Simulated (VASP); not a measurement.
# Li2S (Fm-3m) in VASP: single point with PBE

Aim: the single point of Li2S with PBE.

All numbers are computed with VASP 6.6.1; they aren't measurements. Logs are shortened: lines on timing, memory, paths and dates and some standing lists are left out, and cuts for length are marked.

### 1 The cell of the first run

Symmetry: Fm-3m, No. 225, cubic system. The conventional cell has a = 5.670 Å, b = 5.670 Å, c = 5.670 Å, α = 90.00°, β = 90.00°, γ = 90.00°. Li (site symmetry -43m) has 4 S at 2.46 Å and 6 Li at 2.84 Å within 3.2 Å. S (site symmetry m-3m) has 8 Li at 2.46 Å within 3.2 Å.

### 2 Single point, PBE

File INCAR:

```
PREC = Accurate
ENCUT = 750
EDIFF = 1E-6
ISMEAR = 0
SIGMA = 0.01
LREAL = False
LASPH = True
NELM = 120
ALGO = Normal
ISIF = 2
LWAVE = False
LCHARG = True
GGA = PE
LELF = True
LVHAR = True
NBANDS = 13
GGA_COMPAT = False
```

File KPOINTS:

```
Automatic mesh
0
Gamma
  3 3 3
```

File POSCAR:

```
Li2S
1.0
    0.0000000000      2.8351680000      2.8351680000
    2.8351680000      0.0000000000      2.8351680000
    2.8351680000      2.8351680000      0.0000000000
Li S
2 1
Direct
    0.7500000000      0.7500000000      0.7500000000
    0.2500000000      0.2500000000      0.2500000000
    0.0000000000      0.0000000000      0.0000000000
```

Potentials or basis: VASP PAW PBE potentials, release 64 (Li_sv, S).

Launch:

```
> cat potpaw_PBE.64/Li_sv/POTCAR potpaw_PBE.64/S/POTCAR > POTCAR
> mpirun -np 1 vasp_std > vasp.out
```

OUTCAR:

```text
PREC = Accurate
   ENCUT = 750
   EDIFF = 1E-6
   ISMEAR = 0
   LREAL = False
   LASPH = True
   NELM = 120
   ISIF = 2
   GGA = PE

 ion  position               nearest neighbor table
   1  0.750  0.750  0.750-   3 2.46   3 2.46   3 2.46   3 2.46
   2  0.250  0.250  0.250-   3 2.46   3 2.46   3 2.46   3 2.46
   3  0.000  0.000  0.000-   1 2.46   2 2.46   1 2.46   1 2.46   1 2.46   2 2.46   2 2.46   2 2.46

  LATTYP: Found a face centered cubic cell.
 ALAT       =     5.6703360000

  Lattice vectors:

 A1 = (   0.0000000000,   2.8351680000,   2.8351680000)
 A2 = (   2.8351680000,   0.0000000000,   2.8351680000)
 A3 = (   2.8351680000,   2.8351680000,   0.0000000000)

Analysis of symmetry for initial positions (statically):
=====================================================================
 Subroutine PRICEL returns:
 Original cell was already a primitive cell.

 Routine SETGRP: Setting up the symmetry group for a
 face centered cubic supercell.

 Subroutine GETGRP returns: Found 48 space group operations
 (whereof 48 operations were pure point group operations)
 out of a pool of 48 trial point group operations.

The static configuration has the point symmetry O_h .

Analysis of symmetry for dynamics (positions and initial velocities):
=====================================================================
 Subroutine PRICEL returns:
 Original cell was already a primitive cell.

 Routine SETGRP: Setting up the symmetry group for a
 face centered cubic supercell.

 Subroutine GETGRP returns: Found 48 space group operations
 (whereof 48 operations were pure point group operations)
 out of a pool of 48 trial point group operations.

The dynamic configuration has the point symmetry O_h .

 Subroutine INISYM returns: Found 48 space group operations
 (whereof 48 operations are pure point group operations),
 and found     1 'primitive' translations

----------------------------------------------------------------------------------------

                                     Primitive cell

  volume of cell :      45.5792

  direct lattice vectors                    reciprocal lattice vectors
     0.000000000  2.835168000  2.835168000    -0.176356392  0.176356392  0.176356392
     2.835168000  0.000000000  2.835168000     0.176356392 -0.176356392  0.176356392
     2.835168000  2.835168000  0.000000000     0.176356392  0.176356392 -0.176356392

  length of vectors
     4.009533037  4.009533037  4.009533037     0.305458232  0.305458232  0.305458232

  position of ions in fractional coordinates (direct lattice)
     0.750000000  0.750000000  0.750000000
[... 72 lines left out ...]
   EMIN   =  10.00;   EMAX   =-10.00  energy-range for DOS
   EFERMI =   0.00;   METHOD = LEGACY
   ISMEAR =     0;   SIGMA  =   0.01  broadening in eV -4-tet -1-fermi 0-gaus
   EFERMI_NEDOS =   21; number of points for ismear=-14 and -15
   IALGO  =     38    algorithm
   IMIX   =      4    mixing-type and parameters
     AMIX     =   0.40;   BMIX     =  1.00
     AMIX_MAG =   1.60;   BMIX_MAG =  1.00
  volume/ion in A,a.u.               =      15.19       102.53
  Fermi-wavevector in a.u.,A,eV,Ry     =   1.049252  1.982799 14.979057  1.100930
  Thomas-Fermi vector in A             =   2.184207
   LORBIT       =      0    0 simple, 1 ext, 2 COOP (PROOUT), +10 PAW based schemes
   GGA     = PE    functional components
   LHFCALC =     F    Hartree Fock is set to
   AEXX    =    0.0000 exact exchange contribution
   IVDW    =     0    specifies the selected vdW correction
   LEPSILON=     F    determine dielectric tensor
   LRPA    =     F    only Hartree local field effects (RPA)
 non-spin polarized calculation
 Gauss-broadening in eV      SIGMA  =   0.01
  energy-cutoff  :      750.00
  volume of cell :       45.58
 maximum number of plane-waves:      2121
   NGX = 17   NGY = 17   NGZ = 17

 number of electron      11.9999997 magnetization

 Free energy of the ion-electron system (eV)
  ---------------------------------------------------
  ext. energy  EPLUGINS =         0.00000000
  ---------------------------------------------------
  free energy    TOTEN  =       -11.93440115 eV

  energy without entropy =      -11.93440115  energy(sigma->0) =      -11.93440115

 E-fermi :   1.6867     XC(G=0):  -8.5498

 val. band max:        1.5888086936   @ k =   0.0000   0.0000   0.0000
 cond. band min:       5.7110904893   @ k =   0.3333   0.3333   0.0000
 fundamental gap:      4.1222817957
 Fermi energy:         1.6866983110

 k-point     1 :       0.0000    0.0000    0.0000
  band No.  band energies     occupation
      1     -42.6083      2.00000
      2     -42.5633      2.00000
      3      -9.4715      2.00000
      4       1.5888      2.00000
      5       1.5888      2.00000
      6       1.5888      2.00000
      7       5.9196      0.00000
      8       7.8016      0.00000
      9       7.8016      0.00000
     10       7.8016      0.00000
     11      12.7881      0.00000
     12      12.7881      0.00000
     13      14.0645      0.00000
[... 34 lines left out ...]
  band No.  band energies     occupation
      1     -42.5847      2.00000
      2     -42.5847      2.00000
      3      -8.9188      2.00000
      4      -0.7349      2.00000
      5      -0.2610      2.00000
      6       0.6023      2.00000
      7       6.7286      0.00000
      8       9.6912      0.00000
      9      10.6310      0.00000
     10      11.3009      0.00000
     11      11.4488      0.00000
     12      11.4694      0.00000
     13      16.2005      0.00000

------------------------ aborting loop because EDIFF is reached ----------------------------------------

  FORCE on cell =-STRESS in cart. coord.  units (eV):
  Direction    XX          YY          ZZ          XY          YZ          ZX
  --------------------------------------------------------------------------------------
  -------------------------------------------------------------------------------------
  Total        0.2775356      0.2775356      0.2775356      0.0000000      0.0000000     -0.0000000
  in kB        9.7558006      9.7558006      9.7558006      0.0000000      0.0000000     -0.0000000
  external PRESSURE =       9.7558006 kB  Pullay stress =       0.0000000 kB

 VOLUME and BASIS-vectors are now :
 -----------------------------------------------------------------------------
  energy-cutoff  :      750.00
  volume of cell :       45.58
      direct lattice vectors                 reciprocal lattice vectors
     0.000000000  2.835168000  2.835168000    -0.176356392  0.176356392  0.176356392
     2.835168000  0.000000000  2.835168000     0.176356392 -0.176356392  0.176356392
     2.835168000  2.835168000  0.000000000     0.176356392  0.176356392 -0.176356392

 POSITION                                       TOTAL-FORCE (eV/Angst)
 -----------------------------------------------------------------------------------
      4.25275      4.25275      4.25275        -0.000000      0.000000     -0.000000
      1.41758      1.41758      1.41758        -0.000000     -0.000000      0.000000
      0.00000      0.00000      0.00000         0.000000      0.000000      0.000000
 -----------------------------------------------------------------------------------
    total drift:                                0.000000      0.000000      0.000000

  FREE ENERGIE OF THE ION-ELECTRON SYSTEM (eV)
  ---------------------------------------------------
  free  energy   TOTEN  =       -11.9344011463 eV

  energy  without entropy=      -11.9344011463  energy(sigma->0) =      -11.93440115
```

OSZICAR:

```text
N       E                     dE             d eps       ncg     rms          rms(c)
DAV:   1     0.566100112762E+02    0.56610E+02   -0.66367E+03   104   0.116E+03
DAV:   2    -0.401774759510E+01   -0.60628E+02   -0.55688E+02   127   0.233E+02
DAV:   3    -0.121147022255E+02   -0.80970E+01   -0.80490E+01   192   0.532E+01
DAV:   4    -0.122522441106E+02   -0.13754E+00   -0.13749E+00   143   0.993E+00
DAV:   5    -0.122543795871E+02   -0.21355E-02   -0.21354E-02   168   0.928E-01    0.391E+00
DAV:   6    -0.119411099215E+02    0.31327E+00   -0.51033E-01   129   0.290E+00    0.292E+00
DAV:   7    -0.119231506931E+02    0.17959E-01   -0.14703E-01   150   0.174E+00    0.183E+00
DAV:   8    -0.119347359898E+02   -0.11585E-01   -0.27497E-02   130   0.952E-01    0.749E-01
DAV:   9    -0.119341360719E+02    0.59992E-03   -0.76179E-04   140   0.165E-01    0.401E-01
DAV:  10    -0.119344433758E+02   -0.30730E-03   -0.14311E-03   119   0.184E-01    0.245E-01
DAV:  11    -0.119343968423E+02    0.46533E-04   -0.16101E-04   148   0.699E-02    0.569E-02
DAV:  12    -0.119344004731E+02   -0.36308E-05   -0.15296E-05   160   0.220E-02    0.208E-02
DAV:  13    -0.119344011463E+02   -0.67316E-06   -0.22254E-06   109   0.993E-03
   1 F= -.11934401E+02 E0= -.11934401E+02  d E =-.151842E-44
```

Wall time 6.8 s (1 thread of AMD EPYC 7R13 (Zen 3), shared host); peak memory 0.16 GiB.

What came out:

| Item | Value |
| --- | --- |
| Free energy | -11.9344 eV |
| Pressure | 1.0 GPa |
| Band gap on the k mesh | 4.12 eV (least direct gap 4.33 eV) |

Caveat: the k points lie up to 0.64 Å⁻¹ apart; an odd mesh through Γ misses points on the zone boundary, where band edges can lie.
